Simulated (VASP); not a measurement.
# SmZn3I2 (I4/mmm) in VASP: notebook

Runs on SmZn3I2. Level: PBE. Tasks: single point.

Program: VASP 6.6.1. These are calculated values, not measurements. Logs are shortened: lines on timing, memory, paths and dates and some standing lists are left out, and cuts for length are marked.

## Step 1: The cell of the first run

The structure is tetragonal, space group I4/mmm (No. 139). Conventional cell: a = 6.285 Å, b = 6.285 Å, c = 11.105 Å, α = 90.00°, β = 90.00°, γ = 90.00°. Sm (site symmetry 4/mmm) has 2 Zn at 3.04 Å and 4 I at 3.14 Å within 4.0 Å. Zn (site symmetry 4mm) has 1 Zn at 2.52 Å and 1 Sm at 3.04 Å within 3.3 Å. Zn (site symmetry 4/mmm) has 2 Zn at 2.52 Å and 4 I at 3.14 Å within 3.3 Å. Within 4.1 Å of I (site symmetry mmm) lie 2 Sm at 3.14 Å and 6 Zn at 3.14 to 4.03 Å.

The cell was built from a structure type or drawn by symmetry, and may not be a known phase.

## Step 2: Single point, PBE

Contents of INCAR:

```
SYSTEM = SmZn3I2
ALGO = Normal
EDIFF = 1E-6
ENCUT = 500
GGA = PE
GGA_COMPAT = .False.
ISIF = 2
ISMEAR = 0
LASPH = .True.
LCHARG = .False.
LMAXMIX = 6
LREAL = .False.
LWAVE = .False.
NBANDS = 40
NELM = 200
PREC = Accurate
SIGMA = 0.2
```

Contents of KPOINTS:

```
k-points
0
Gamma
  4 4 4
  0 0 0
```

Contents of POSCAR:

```
SmZn3I2
1.0
   -3.1425249107      3.1425249107      5.5523568855
    3.1425249107     -3.1425249107      5.5523568855
    3.1425249107      3.1425249107     -5.5523568855
Sm Zn I
1 3 2
Direct
    0.0000000000      0.0000000000      0.0000000000
    0.7265088311      0.7265088311      0.0000000000
    0.2734911689      0.2734911689      0.0000000000
    0.5000000000      0.5000000000      0.0000000000
    0.5000000000      0.0000000000      0.5000000000
    0.0000000000      0.5000000000      0.5000000000
```

Potentials or basis: VASP PAW PBE potentials, release 64 (Sm_3, Zn, I), 4f in core.

Command:

```sh
> cat potpaw_PBE.64/Sm_3/POTCAR potpaw_PBE.64/Zn/POTCAR potpaw_PBE.64/I/POTCAR > POTCAR
> mpirun -np 1 vasp_std > vasp.out
```

OUTCAR:

```text
SYSTEM = SmZn3I2
   EDIFF = 1E-6
   ENCUT = 500
   GGA = PE
   ISIF = 2
   ISMEAR = 0
   LASPH = .True.
   LREAL = .False.
   NELM = 200
   PREC = Accurate

 ion  position               nearest neighbor table
   1  0.000  0.000  0.000-   2 3.04   3 3.04   5 3.14   6 3.14   6 3.14   5 3.14
   2  0.727  0.727  0.000-   4 2.52   1 3.04
   3  0.273  0.273  0.000-   4 2.52   1 3.04
   4  0.500  0.500  0.000-   2 2.52   3 2.52   5 3.14   6 3.14   5 3.14   6 3.14
   5  0.500  0.000  0.500-   1 3.14   4 3.14   4 3.14   1 3.14
   6  0.000  0.500  0.500-   1 3.14   4 3.14   1 3.14   4 3.14

  LATTYP: Found a body centered tetragonal cell.
 ALAT       =     6.2850498214
 C/A-ratio  =     1.7668457827

  Lattice vectors:

 A1 = (  -3.1425249107,   3.1425249107,   5.5523568855)
 A2 = (   3.1425249107,  -3.1425249107,   5.5523568855)
 A3 = (   3.1425249107,   3.1425249107,  -5.5523568855)

Analysis of symmetry for initial positions (statically):
=====================================================================
 Subroutine PRICEL returns:
 Original cell was already a primitive cell.

 Routine SETGRP: Setting up the symmetry group for a
 body centered tetragonal supercell.

 Subroutine GETGRP returns: Found 16 space group operations
 (whereof 16 operations were pure point group operations)
 out of a pool of 16 trial point group operations.

The static configuration has the point symmetry D_4h.

Analysis of symmetry for dynamics (positions and initial velocities):
=====================================================================
 Subroutine PRICEL returns:
 Original cell was already a primitive cell.

 Routine SETGRP: Setting up the symmetry group for a
 body centered tetragonal supercell.

 Subroutine GETGRP returns: Found 16 space group operations
 (whereof 16 operations were pure point group operations)
 out of a pool of 16 trial point group operations.

The dynamic configuration has the point symmetry D_4h.

 Subroutine INISYM returns: Found 16 space group operations
 (whereof 16 operations are pure point group operations),
 and found     1 'primitive' translations

----------------------------------------------------------------------------------------

[... 87 lines left out ...]
   NELM   =    200;   NELMIN=  2; NELMDL= -5     # of ELM steps
   EDIFF  = 0.1E-05   stopping-criterion for ELM
   LREAL  =      F    real-space projection
   EDIFFG = 0.1E-04   stopping-criterion for IOM
   NSW    =      0    number of steps for IOM
   IBRION =     -1    ionic relax: 0-MD 1-quasi-New 2-CG
   NFREE  =      0    steps in history (QN), initial steepest desc. (CG)
   ISIF   =      2    stress and relaxation
   ISYM   =      2    0-nonsym 1-usesym 2-fastsym
   POTIM  = 0.5000    time-step for ionic-motion
   TEBEG  =    0.0;   TEEND  =   0.0 temperature during run
   PSTRESS=    0.0 pullay stress
   NELECT =      61.0000    total number of electrons
   NUPDOWN=      -1.0000    fix difference up-down
   EMIN   =  10.00;   EMAX   =-10.00  energy-range for DOS
   EFERMI =   0.00;   METHOD = LEGACY
   ISMEAR =     0;   SIGMA  =   0.20  broadening in eV -4-tet -1-fermi 0-gaus
   EFERMI_NEDOS =   21; number of points for ismear=-14 and -15
   IALGO  =     38    algorithm
   IMIX   =      4    mixing-type and parameters
     AMIX     =   0.40;   BMIX     =  1.00
     AMIX_MAG =   1.60;   BMIX_MAG =  1.00
  volume/ion in A,a.u.               =      36.55       246.68
  Fermi-wavevector in a.u.,A,eV,Ry     =   1.068611  2.019383 15.536908  1.141930
  Thomas-Fermi vector in A             =   2.204265
   LORBIT       =      0    0 simple, 1 ext, 2 COOP (PROOUT), +10 PAW based schemes
   GGA     = PE    functional components
   LHFCALC =     F    Hartree Fock is set to
   AEXX    =    0.0000 exact exchange contribution
   IVDW    =     0    specifies the selected vdW correction
   LEPSILON=     F    determine dielectric tensor
   LRPA    =     F    only Hartree local field effects (RPA)
 non-spin polarized calculation
 Gauss-broadening in eV      SIGMA  =   0.20
  energy-cutoff  :      500.00
  volume of cell :      219.33
 maximum number of plane-waves:      5620
 NGX is ok and might be reduce to    54
   NGX = 25   NGY = 25   NGZ = 25

 number of electron      61.0000010 magnetization

 Free energy of the ion-electron system (eV)
  ---------------------------------------------------
  ext. energy  EPLUGINS =         0.00000000
  ---------------------------------------------------
  free energy    TOTEN  =       -11.73989962 eV

  energy without entropy =      -11.68412520  energy(sigma->0) =      -11.71201241

 E-fermi :   2.4038     XC(G=0):  -8.0391

 val. band max:        2.3760236877   @ k =   0.5000   0.5000   0.5000
 cond. band min:       2.4279366012   @ k =  -0.2500  -0.2500   0.2500
 fundamental gap:      0.0519129135
 Fermi energy:         2.4038062767

 k-point     1 :       0.0000    0.0000    0.0000
  band No.  band energies     occupation
      1     -40.2607      2.00000
      2     -19.7501      2.00000
      3     -19.7501      2.00000
      4     -19.4741      2.00000
      5     -11.8520      2.00000
      6     -11.5847      2.00000
[... 548 lines left out ...]
     39       5.2793      0.00000
     40       5.9180      0.00000

------------------------ aborting loop because EDIFF is reached ----------------------------------------

  FORCE on cell =-STRESS in cart. coord.  units (eV):
  Direction    XX          YY          ZZ          XY          YZ          ZX
  --------------------------------------------------------------------------------------
  -------------------------------------------------------------------------------------
  Total        0.6835992      0.6835992      0.0715436      0.0000000      0.0000000     -0.0000000
  in kB        4.9936406      4.9936406      0.5226205      0.0000000      0.0000000     -0.0000000
  external PRESSURE =       3.5033005 kB  Pullay stress =       0.0000000 kB

 VOLUME and BASIS-vectors are now :
 -----------------------------------------------------------------------------
  energy-cutoff  :      500.00
  volume of cell :      219.33
      direct lattice vectors                 reciprocal lattice vectors
    -3.142524911  3.142524911  5.552356886     0.000000000  0.159107728  0.090051848
     3.142524911 -3.142524911  5.552356886     0.159107728  0.000000000  0.090051848
     3.142524911  3.142524911 -5.552356886     0.159107728  0.159107728  0.000000000

 POSITION                                       TOTAL-FORCE (eV/Angst)
 -----------------------------------------------------------------------------------
      0.00000      0.00000      0.00000        -0.000000     -0.000000      0.000000
      0.00000      0.00000      8.06767         0.000000      0.000000     -0.038482
      0.00000      0.00000      3.03704         0.000000      0.000000      0.038482
      0.00000      0.00000      5.55236        -0.000000     -0.000000      0.000000
      0.00000      3.14252      0.00000        -0.000000     -0.000000      0.000000
      3.14252      0.00000      0.00000        -0.000000     -0.000000      0.000000
 -----------------------------------------------------------------------------------
    total drift:                                0.000000      0.000000     -0.000000

  FREE ENERGIE OF THE ION-ELECTRON SYSTEM (eV)
  ---------------------------------------------------
  free  energy   TOTEN  =       -11.7398996229 eV

  energy  without entropy=      -11.6841252047  energy(sigma->0) =      -11.71201241
```

OSZICAR:

```text
N       E                     dE             d eps       ncg     rms          rms(c)
DAV:   1     0.435565217271E+03    0.43557E+03   -0.25505E+04  1040   0.147E+03
DAV:   2     0.284448830520E+02   -0.40712E+03   -0.39215E+03  1064   0.358E+02
DAV:   3    -0.105574987133E+02   -0.39002E+02   -0.38194E+02  1264   0.113E+02
DAV:   4    -0.118596988033E+02   -0.13022E+01   -0.12973E+01  1152   0.190E+01
DAV:   5    -0.118896741745E+02   -0.29975E-01   -0.29959E-01  1392   0.251E+00    0.534E+00
DAV:   6    -0.117491761511E+02    0.14050E+00   -0.52588E-01  1232   0.814E+00    0.337E+00
DAV:   7    -0.117362676013E+02    0.12909E-01   -0.12629E-01  1192   0.350E+00    0.131E+00
DAV:   8    -0.117393639242E+02   -0.30963E-02   -0.26878E-02  1208   0.154E+00    0.287E-01
DAV:   9    -0.117395736380E+02   -0.20971E-03   -0.36328E-03  1152   0.104E+00    0.113E-01
DAV:  10    -0.117398151641E+02   -0.24153E-03   -0.11285E-03  1168   0.432E-01    0.463E-02
DAV:  11    -0.117398744859E+02   -0.59322E-04   -0.31278E-04  1176   0.185E-01    0.230E-02
DAV:  12    -0.117398955339E+02   -0.21048E-04   -0.42677E-05  1160   0.579E-02    0.811E-03
DAV:  13    -0.117398994171E+02   -0.38832E-05   -0.11212E-05  1112   0.286E-02    0.489E-03
DAV:  14    -0.117398996229E+02   -0.20577E-06   -0.31105E-06  1120   0.200E-02
   1 F= -.11739900E+02 E0= -.11712012E+02  d E =-.557744E-01
```

Run time: 94 s. Hardware: 1 thread of AMD EPYC 9R45 (Zen 5), shared host; peak memory 0.4 GiB.

Results:

```
Free energy            : -11.7399 eV
Pressure               : 0.4 GPa
Largest force          : 0.038 eV/Å
Band gap on the k mesh : zero (an odd number of electrons rules out a gap without spin polarisation)
```

Forces on the atoms (eV/Å):
```
Sm   0.000  0.000  0.000
Zn   0.000  0.000 -0.038
Zn   0.000  0.000  0.038
Zn   0.000  0.000  0.000
I    0.000  0.000  0.000
I    0.000  0.000  0.000
```

Levels at points of the mesh, in eV from the Fermi level:
```csv
k point,band 27,band 28,band 29,band 30,band 31,band 32,band 33,band 34,band 35,band 36
"(0.00, 0.00, 0.00)",-3.76,-3.63,-2.70,-2.43,-0.40,-0.40,-0.08,1.12,1.30,1.74
"(0.50, 0.00, 0.00)",-3.90,-3.14,-2.43,-0.53,-0.21,0.11,1.02,1.04,1.20,1.99
"(0.50, 0.50, 0.00)",-3.49,-3.07,-2.94,-0.71,0.15,0.76,1.08,1.32,1.58,1.86
"(0.50, 0.50, 0.50)",-3.72,-3.41,-2.17,-2.04,-0.03,0.40,0.40,1.13,1.31,1.43
```

Caveat: spin-orbit coupling is left out, which moves the levels of the heavy elements; the 4f electrons are frozen in the core, so they carry no moment and show no levels; an odd number of electrons without spin polarisation forces a metal; a magnetic or distorted state may lie lower; the run has no spin polarisation. Spin polarisation is off, so any magnetic state and its effect on volume and gap are missing.

## Step 3: Single point, PBE

This run uses another cell than the first one, of 33.14 Å³/atom.

Contents of INCAR:

```
PREC = Accurate ; ENCUT = 500
EDIFF = 1E-6 ; ISMEAR = 0
SIGMA = 0.2 ; LREAL = False
LASPH = True ; NELM = 200
ALGO = Normal ; ISIF = 2
LWAVE = False ; LCHARG = True
GGA = PE ; LELF = True
LVHAR = True ; NBANDS = 40
GGA_COMPAT = False ; LMAXMIX = 6
```

Contents of KPOINTS:

```
Automatic mesh
0
Gamma
  4 4 4
```

Contents of POSCAR:

```
SmZn3I2
1.0
   -3.0848804534      3.0848804534      5.2235386361
    3.0848804534     -3.0848804534      5.2235386361
    3.0848804534      3.0848804534     -5.2235386361
Sm Zn I
1 3 2
Direct
    0.0000000000      0.0000000000      0.0000000000
    0.7253813311      0.7253813311      0.0000000000
    0.2746186689      0.2746186689      0.0000000000
    0.5000000000      0.5000000000      0.0000000000
    0.7500000000      0.2500000000      0.5000000000
    0.2500000000      0.7500000000      0.5000000000
```

Potentials or basis: VASP PAW PBE potentials, release 64 (Sm_3, Zn, I), 4f in core.

Command:

```sh
> cat potpaw_PBE.64/Sm_3/POTCAR potpaw_PBE.64/Zn/POTCAR potpaw_PBE.64/I/POTCAR > POTCAR
> mpirun -np 1 vasp_std > vasp.out
```

Wall time 81 s (1 thread of AMD EPYC 9R45 (Zen 5), shared host); peak memory 0.36 GiB.

It converged, with:

* Free energy: -9.9337 eV
* Pressure: 0.2 GPa
* Largest force: 0.024 eV/Å
* Band gap on the k mesh: zero (an odd number of electrons rules out a gap without spin polarisation)

Forces on the atoms (eV/Å):
```
Sm   0.000  0.000  0.000
Zn   0.000  0.000  0.024
Zn   0.000  0.000 -0.024
Zn   0.000  0.000  0.000
I    0.000  0.000  0.000
I    0.000  0.000  0.000
```

Stress tensor (GPa, compression positive):
```
0.00 0.00 0.00
0.00 0.00 0.00
0.00 0.00 0.68
```

Levels at points of the mesh, in eV from the Fermi level:
| k point | band 26 | band 27 | band 28 | band 29 | band 30 | band 31 | band 32 | band 33 | band 34 | band 35 |
| --- | --- | --- | --- | --- | --- | --- | --- | --- | --- | --- |
| (0.00, 0.00, 0.00) | -3.70 | -3.38 | -3.38 | -3.04 | -2.19 | 0.22 | 0.44 | 1.02 | 1.02 | 1.30 |
| (0.50, 0.00, 0.00) | -3.93 | -3.84 | -2.39 | -1.26 | -0.23 | 0.06 | 0.12 | 0.27 | 0.76 | 1.16 |
| (0.50, 0.50, 0.00) | -3.31 | -2.70 | -2.60 | -0.47 | -0.20 | 0.20 | 0.22 | 0.57 | 0.78 | 0.93 |
| (0.50, 0.50, 0.50) | -3.37 | -3.37 | -3.07 | -2.97 | -1.33 | 0.35 | 0.62 | 0.79 | 0.79 | 1.16 |

Caveat: spin-orbit coupling is left out, which moves the levels of the heavy elements; the 4f electrons are frozen in the core, so they carry no moment and show no levels; an odd number of electrons without spin polarisation forces a metal; a magnetic or distorted state may lie lower; the run has no spin polarisation.
